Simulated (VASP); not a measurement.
# CsEu3 (Fm-3m) in VASP: a series of runs

Runs on CsEu3. Level: PBE. Tasks: single point.

All numbers are computed with VASP 6.6.1; they aren't measurements. Logs are shortened: lines on timing, memory, paths and dates and some standing lists are left out, and cuts for length are marked.

## Step 1: The cell of the first run

Symmetry: Fm-3m, No. 225, cubic system. Conventional cell: a = 9.473 Å, b = 9.473 Å, c = 9.473 Å, α = 90.00°, β = 90.00°, γ = 90.00°. Within 5.4 Å of Eu (site symmetry m-3m) lie 8 Eu at 4.10 Å and 6 Cs at 4.74 Å. Within 5.4 Å of Eu (site symmetry -43m) lie 10 Eu at 4.10 to 4.74 Å and 4 Cs at 4.10 Å. Cs (site symmetry m-3m) has 14 Eu at 4.10 to 4.74 Å within 5.4 Å.

## Step 2: Single point, PBE, collinear spin, ferromagnetic start

INCAR reads:

```
PREC = Accurate
ENCUT = 690
EDIFF = 1E-6
ISMEAR = -1
SIGMA = 0.05
LREAL = False
LASPH = True
NELM = 300
ALGO = All
ISIF = 2
LWAVE = False
LCHARG = False
ISPIN = 2
MAGMOM = 7 7 7 0
LORBIT = 11
LMAXMIX = 6
GGA = PE
NBANDS = 42
GGA_COMPAT = False
ISEARCH = 1
KPAR = 4
```

KPOINTS reads:

```
regular mesh
0
Gamma
  5 5 5
```

POSCAR reads:

```
CsEu3
1.0
    0.0000000000      4.7365274652      4.7365274652
    4.7365274652      0.0000000000      4.7365274652
    4.7365274652      4.7365274652      0.0000000000
Eu Cs
3 1
Direct
    0.5000000000      0.5000000000      0.5000000000
    0.7500000000      0.7500000000      0.7500000000
    0.2500000000      0.2500000000      0.2500000000
    0.0000000000      0.0000000000      0.0000000000
```

Potentials or basis: VASP PAW PBE potentials, release 64 (Eu, Cs_sv).

The run is started by

```sh
$ cat potpaw_PBE.64/Eu/POTCAR potpaw_PBE.64/Cs_sv/POTCAR > POTCAR
$ mpirun -np 4 vasp_std > vasp.out
```

OUTCAR:

```text
PREC = Accurate
   ENCUT = 690
   EDIFF = 1E-6
   ISMEAR = -1
   LREAL = False
   LASPH = True
   NELM = 300
   ISIF = 2
   ISPIN = 2
   LORBIT = 11
   GGA = PE

 ion  position               nearest neighbor table
   1  0.500  0.500  0.500-
   2  0.750  0.750  0.750-
   3  0.250  0.250  0.250-
   4  0.000  0.000  0.000-

  LATTYP: Found a face centered cubic cell.
 ALAT       =     9.4730549304

  Lattice vectors:

 A1 = (   0.0000000000,   4.7365274652,   4.7365274652)
 A2 = (   4.7365274652,   0.0000000000,   4.7365274652)
 A3 = (   4.7365274652,   4.7365274652,   0.0000000000)

Analysis of symmetry for initial positions (statically):
=====================================================================
 Subroutine PRICEL returns:
 Original cell was already a primitive cell.

 Routine SETGRP: Setting up the symmetry group for a
 face centered cubic supercell.

 Subroutine GETGRP returns: Found 48 space group operations
 (whereof 48 operations were pure point group operations)
 out of a pool of 48 trial point group operations.

The static configuration has the point symmetry O_h .

Analysis of symmetry for dynamics (positions and initial velocities):
=====================================================================
 Subroutine PRICEL returns:
 Original cell was already a primitive cell.

 Routine SETGRP: Setting up the symmetry group for a
 face centered cubic supercell.

 Subroutine GETGRP returns: Found 48 space group operations
 (whereof 48 operations were pure point group operations)
 out of a pool of 48 trial point group operations.

The dynamic configuration has the point symmetry O_h .

Analysis of structural, dynamic, and magnetic symmetry:
=====================================================================
 Subroutine PRICEL returns:
 Original cell was already a primitive cell.

 Routine SETGRP: Setting up the symmetry group for a
 face centered cubic supercell.

 Subroutine GETGRP returns: Found 48 space group operations
 (whereof 48 operations were pure point group operations)
 out of a pool of 48 trial point group operations.

The overall configuration has the point symmetry O_h .

 Subroutine INISYM returns: Found 48 space group operations
 (whereof 48 operations are pure point group operations),
 and found     1 'primitive' translations

----------------------------------------------------------------------------------------

                                     Primitive cell

  volume of cell :     212.5251

  direct lattice vectors                    reciprocal lattice vectors
     0.000000000  4.736527465  4.736527465    -0.105562567  0.105562567  0.105562567
     4.736527465  0.000000000  4.736527465     0.105562567 -0.105562567  0.105562567
     4.736527465  4.736527465  0.000000000     0.105562567  0.105562567 -0.105562567

  length of vectors
     6.698461380  6.698461380  6.698461380     0.182839730  0.182839730  0.182839730

  position of ions in fractional coordinates (direct lattice)
     0.500000000  0.500000000  0.500000000
     0.750000000  0.750000000  0.750000000
     0.250000000  0.250000000  0.250000000
     0.000000000  0.000000000  0.000000000

  ion indices of the primitive-cell ions
   primitive index   ion index
                 1           1
                 2           2
                 3           3
                 4           4

----------------------------------------------------------------------------------------

 KPOINTS: regular mesh

Automatic generation of k-mesh.
 Grid dimensions read from file:
 generate k-points for:    5    5    5

 Generating k-lattice:

  Cartesian coordinates                     Fractional coordinates (reciprocal lattice)
    -0.021112513  0.021112513  0.021112513     0.200000000  0.000000000  0.000000000
     0.021112513 -0.021112513  0.021112513     0.000000000  0.200000000  0.000000000
     0.021112513  0.021112513 -0.021112513     0.000000000  0.000000000  0.200000000

  Length of vectors
     0.036567946  0.036567946  0.036567946

  Shift w.r.t. Gamma in fractional coordinates (k-lattice)
     0.000000000  0.000000000  0.000000000

 Subroutine IBZKPT returns following result:
 ===========================================

 Found     10 irreducible k-points:

 Following reciprocal coordinates:
            Coordinates               Weight
  0.000000  0.000000  0.000000      1.000000
  0.200000  0.000000  0.000000      8.000000
  0.400000  0.000000  0.000000      8.000000
  0.200000  0.200000  0.000000      6.000000
  0.400000  0.200000  0.000000     24.000000
 -0.400000  0.200000  0.000000     24.000000
 -0.200000  0.200000  0.000000     12.000000
  0.400000  0.400000  0.000000      6.000000
 -0.400000  0.400000  0.000000     12.000000
 -0.400000  0.400000  0.200000     24.000000
   k-points           NKPTS =     10   k-points in BZ     NKDIM =     10   number of bands    NBANDS=     42
   number of dos      NEDOS =    301   number of ions     NIONS =      4
   total plane-waves  NPLWV = 216000
   dimension x,y,z NGX =    60 NGY =   60 NGZ =   60
   dimension x,y,z NGXF=   120 NGYF=  120 NGZF=  120
   ions per type =               3   1
   NGX,Y,Z   is equivalent  to a cutoff of  14.89, 14.89, 14.89 a.u.
   NGXF,Y,Z  is equivalent  to a cutoff of  29.78, 29.78, 29.78 a.u.
 SYSTEM =  unknown system
   PREC   = accura    normal or accurate (medium, high low for compatibility)
   ISTART =      0    job   : 0-new  1-cont  2-samecut
   ICHARG =      2    charge: 1-file 2-atom 10-const
   ISPIN  =      2    spin polarized calculation?
   LNONCOLLINEAR =      F non collinear calculations
   LSORBIT =      F    spin-orbit coupling
   LASPH  =      T    aspherical Exc in radial PAW
   ENCUT  =  690.0 eV  50.71 Ry    7.12 a.u.  14.35 14.35 14.35*2*pi/ulx,y,z
   NELM   =    300;   NELMIN=  2; NELMDL= -5     # of ELM steps
   EDIFF  = 0.1E-05   stopping-criterion for ELM
   LREAL  =      F    real-space projection
   EDIFFG = 0.1E-04   stopping-criterion for IOM
   NSW    =      0    number of steps for IOM
   IBRION =     -1    ionic relax: 0-MD 1-quasi-New 2-CG
   NFREE  =      0    steps in history (QN), initial steepest desc. (CG)
   ISIF   =      2    stress and relaxation
   ISYM   =      2    0-nonsym 1-usesym 2-fastsym
   POTIM  = 0.5000    time-step for ionic-motion
   TEBEG  =    0.0;   TEEND  =   0.0 temperature during run
   PSTRESS=    0.0 pullay stress
   NELECT =      60.0000    total number of electrons
   NUPDOWN=      -1.0000    fix difference up-down
   EMIN   =  10.00;   EMAX   =-10.00  energy-range for DOS
   EFERMI =   0.00;   METHOD = LEGACY
   ISMEAR =    -1;   SIGMA  =   0.05  broadening in eV -4-tet -1-fermi 0-gaus
   EFERMI_NEDOS =   21; number of points for ismear=-14 and -15
   IALGO  =     58    algorithm
   IMIX   =      4    mixing-type and parameters
     AMIX     =   0.40;   BMIX     =  1.00
     AMIX_MAG =   1.60;   BMIX_MAG =  1.00
  volume/ion in A,a.u.               =      53.13       358.55
  Fermi-wavevector in a.u.,A,eV,Ry     =   1.073961  2.029492 15.692855  1.153392
  Thomas-Fermi vector in A             =   2.209776
   LORBIT       =     11    0 simple, 1 ext, 2 COOP (PROOUT), +10 PAW based schemes
   GGA     = PE    functional components
   LHFCALC =     F    Hartree Fock is set to
   AEXX    =    0.0000 exact exchange contribution
   IVDW    =     0    specifies the selected vdW correction
   LEPSILON=     F    determine dielectric tensor
   LRPA    =     F    only Hartree local field effects (RPA)
 spin polarized calculation
  energy-cutoff  :      690.00
  volume of cell :      212.53
 maximum number of plane-waves:      8801
 NGX is ok and might be reduce to    60

 number of electron      59.9999998 magnetization      22.7674361

 Free energy of the ion-electron system (eV)
  ---------------------------------------------------
  ext. energy  EPLUGINS =         0.00000000
  ---------------------------------------------------
  free energy    TOTEN  =       -34.05710516 eV

  energy without entropy =      -34.02057039  energy(sigma->0) =      -34.03883778

 E-fermi :   1.7019     XC(G=0):  -7.8880

 val. band max:        1.6732475288   @ k =   0.4000   0.0000   0.0000
 cond. band min:       1.7191939814   @ k =   0.2000   0.0000   0.0000
 fundamental gap:      0.0459464526
 Fermi energy:         1.7019048076

 spin component 1

 k-point     1 :       0.0000    0.0000    0.0000
  band No.  band energies     occupation
      1     -40.2109      1.00000
      2     -40.2083      1.00000
      3     -40.1343      1.00000
      4     -21.0515      1.00000
      5     -19.0408      1.00000
      6     -19.0408      1.00000
[... 34 lines left out ...]
     41       1.8122      0.09921
     42       1.8122      0.09920

 k-point     2 :       0.2000    0.0000    0.0000
  band No.  band energies     occupation
      1     -40.2105      1.00000
      2     -40.2085      1.00000
      3     -40.1345      1.00000
      4     -21.0521      1.00000
      5     -19.0542      1.00000
      6     -19.0506      1.00000
[... 34 lines left out ...]
     41       1.4101      0.99708
     42       1.7192      0.41386

 k-point     3 :       0.4000    0.0000    0.0000
  band No.  band energies     occupation
      1     -40.2097      1.00000
      2     -40.2090      1.00000
      3     -40.1348      1.00000
      4     -21.0532      1.00000
      5     -19.0579      1.00000
      6     -19.0579      1.00000
[... 266 lines left out ...]
      3     -40.1351      1.00000
      4     -21.0539      1.00000
      5     -19.0761      1.00000
      6     -19.0719      1.00000
[... 34 lines left out ...]
     41       1.2929      0.99972
     42       2.0527      0.00089

 k-point    10 :      -0.4000    0.4000    0.2000
  band No.  band energies     occupation
      1     -40.2094      1.00000
      2     -40.2091      1.00000
      3     -40.1350      1.00000
      4     -21.0538      1.00000
      5     -19.0743      1.00000
      6     -19.0592      1.00000
[... 34 lines left out ...]
     41       1.3190      0.99953
     42       1.8805      0.02727
 Fermi energy:         1.7019048076

 spin component 2

 k-point     1 :       0.0000    0.0000    0.0000
  band No.  band energies     occupation
      1     -37.0212      1.00000
      2     -37.0170      1.00000
      3     -36.9508      1.00000
      4     -21.0152      1.00000
      5     -16.7159      1.00000
      6     -16.7159      1.00000
[... 34 lines left out ...]
     41       6.0923      0.00000
     42       6.1333      0.00000

 k-point     2 :       0.2000    0.0000    0.0000
  band No.  band energies     occupation
      1     -37.0205      1.00000
      2     -37.0172      1.00000
      3     -36.9512      1.00000
      4     -21.0155      1.00000
      5     -16.7324      1.00000
      6     -16.7282      1.00000
[... 34 lines left out ...]
     41       6.0740      0.00000
     42       6.0840      0.00000

 k-point     3 :       0.4000    0.0000    0.0000
  band No.  band energies     occupation
      1     -37.0192      1.00000
      2     -37.0179      1.00000
      3     -36.9518      1.00000
      4     -21.0159      1.00000
      5     -16.7387      1.00000
      6     -16.7387      1.00000
[... 267 lines left out ...]
      4     -21.0162      1.00000
      5     -16.7635      1.00000
      6     -16.7591      1.00000
[... 34 lines left out ...]
     41       6.1006      0.00000
     42       6.1028      0.00000

 k-point    10 :      -0.4000    0.4000    0.2000
  band No.  band energies     occupation
      1     -37.0186      1.00000
      2     -37.0181      1.00000
      3     -36.9522      1.00000
      4     -21.0162      1.00000
      5     -16.7625      1.00000
      6     -16.7406      1.00000
[... 34 lines left out ...]
     41       6.0816      0.00000
     42       6.0968      0.00000

------------------------ aborting loop because EDIFF is reached ----------------------------------------

  FORCE on cell =-STRESS in cart. coord.  units (eV):
  Direction    XX          YY          ZZ          XY          YZ          ZX
  --------------------------------------------------------------------------------------
  -------------------------------------------------------------------------------------
  Total       -0.1969610     -0.1969610     -0.1969610     -0.0000000      0.0000000      0.0000000
  in kB       -1.4848432     -1.4848432     -1.4848432     -0.0000000      0.0000000      0.0000000
  external PRESSURE =      -1.4848432 kB  Pullay stress =       0.0000000 kB

 VOLUME and BASIS-vectors are now :
 -----------------------------------------------------------------------------
  energy-cutoff  :      690.00
  volume of cell :      212.53
      direct lattice vectors                 reciprocal lattice vectors
     0.000000000  4.736527465  4.736527465    -0.105562567  0.105562567  0.105562567
     4.736527465  0.000000000  4.736527465     0.105562567 -0.105562567  0.105562567
     4.736527465  4.736527465  0.000000000     0.105562567  0.105562567 -0.105562567

 POSITION                                       TOTAL-FORCE (eV/Angst)
 -----------------------------------------------------------------------------------
      4.73653      4.73653      4.73653         0.000000     -0.000000      0.000000
      7.10479      7.10479      7.10479        -0.000000     -0.000000     -0.000000
      2.36826      2.36826      2.36826         0.000000      0.000000      0.000000
      0.00000      0.00000      0.00000         0.000000     -0.000000      0.000000
 -----------------------------------------------------------------------------------
    total drift:                                0.000000     -0.000000     -0.000000

  FREE ENERGIE OF THE ION-ELECTRON SYSTEM (eV)
  ---------------------------------------------------
  free  energy   TOTEN  =       -34.0571051599 eV

  energy  without entropy=      -34.0205716864  energy(sigma->0) =      -34.03883842

 total charge

# of ion       s       p       d       f       tot
--------------------------------------------------
    1        2.084   5.722   0.215   6.711  14.732
    2        2.087   5.717   0.204   6.733  14.741
    3        2.087   5.717   0.204   6.733  14.741
    4        1.854   4.635   0.076   0.000   6.565
--------------------------------------------------
tot          8.112  21.790   0.698  20.178  50.778

 magnetization (x)

# of ion       s       p       d       f       tot
--------------------------------------------------
    1       -0.002  -0.098   0.141   6.711   6.751
    2       -0.003  -0.097   0.131   6.732   6.764
    3       -0.003  -0.097   0.131   6.732   6.764
    4        0.014   0.010   0.019   0.000   0.043
--------------------------------------------------
tot          0.006  -0.281   0.423  20.175  20.322
```

It took 27 min on 4 MPI ranks of Intel Xeon Platinum 8375C at 2.90GHz (Ice Lake), shared host; peak memory 0.98 GiB.

Results:

```
Free energy                                           : -34.0571 eV
Pressure                                              : -0.1 GPa
Net moment                                            : 22.77 μB per cell
Site moments                                          : Eu +6.75, +6.76 (each value once); Cs +0.04 μB
Valence electrons inside the program's atomic spheres : Eu 14.73, 14.74 (each value once); Cs 6.57
```

Caveat: the bands computed are all filled at some k points, so no gap is given; spin-orbit coupling is left out, which moves the levels of the heavy elements; semilocal functionals describe open f shells poorly, which spoils levels, moments and volumes.

## Step 3: Single point, PBE, collinear spin, ferromagnetic start

This run uses another cell than the first one, of 50.96 Å³/atom.

INCAR reads:

```
SYSTEM = CsEu3
ALGO     = All            ! electronic algorithm
EDIFF    = 1E-6           ! SCF threshold, eV
ENCUT    = 690            ! plane-wave cutoff, eV
GGA      = PE             ! functional
GGA_COMPAT= .False.      
ISEARCH  = 1            
ISIF     = 2              ! what is computed and relaxed
ISMEAR   = -1             ! smearing method
ISPIN    = 2              ! spin polarisation
KPAR     = 4            
LASPH    = .True.         ! aspherical terms in the spheres
LCHARG   = .False.        ! write CHGCAR
LMAXMIX  = 6              ! l up to which the mixer works
LORBIT   = 11             ! projections on sites
LREAL    = .False.        ! projectors in reciprocal space
LWAVE    = .False.        ! write WAVECAR
MAGMOM   = 7 7 7 0        ! initial moments
NBANDS   = 42             ! bands
NELM     = 300            ! most SCF steps
PREC     = Accurate       ! precision mode
SIGMA    = 0.05           ! smearing width, eV
```

KPOINTS reads:

```
k-points
0
Gamma
  5 5 5
  0 0 0
```

POSCAR reads:

```
CsEu3
1.0
    0.0000000000      4.6711877062      4.6711877062
    4.6711877062      0.0000000000      4.6711877062
    4.6711877062      4.6711877062      0.0000000000
Eu Cs
3 1
Direct
    0.5000000000      0.5000000000      0.5000000000
    0.7500000000      0.7500000000      0.7500000000
    0.2500000000      0.2500000000      0.2500000000
    0.0000000000      0.0000000000      0.0000000000
```

Potentials or basis: VASP PAW PBE potentials, release 64 (Eu, Cs_sv).

The run is started by

```sh
$ cat potpaw_PBE.64/Eu/POTCAR potpaw_PBE.64/Cs_sv/POTCAR > POTCAR
$ mpirun -np 4 vasp_std > vasp.out
```

Run time: 41 min. Hardware: 4 MPI ranks of AMD EPYC 7R43 (Zen 3), shared host; peak memory 0.92 GiB.

The run converged. Its results:

- Free energy: -34.0536 eV
- Pressure: 0.2 GPa
- Net moment: 22.80 μB per cell
- Site moments: Eu +6.75, +6.76 (each value once); Cs +0.05 μB
- Valence electrons inside the program's atomic spheres: Eu 14.73, 14.74 (each value once); Cs 6.57

Levels at points of the mesh, in eV from the Fermi level:
Spin up:
```csv
k point,band 39,band 40,band 41,band 42
"(0.00, 0.00, 0.00)",-0.39,-0.39,0.11,0.11
```
Spin down:
| k point | band 14 | band 15 | band 16 | band 17 | band 18 | band 19 | band 20 | band 21 | band 22 | band 23 |
| --- | --- | --- | --- | --- | --- | --- | --- | --- | --- | --- |
| (0.00, 0.00, 0.00) | -9.63 | -9.63 | -9.63 | -3.01 | 0.05 | 0.05 | 0.86 | 0.86 | 0.86 | 1.23 |

Caveat: the bands computed are all filled at some k points, so no gap is given; spin-orbit coupling is left out, which moves the levels of the heavy elements; semilocal functionals describe open f shells poorly, which spoils levels, moments and volumes. The state reached can hang on the start; a lower one may exist.
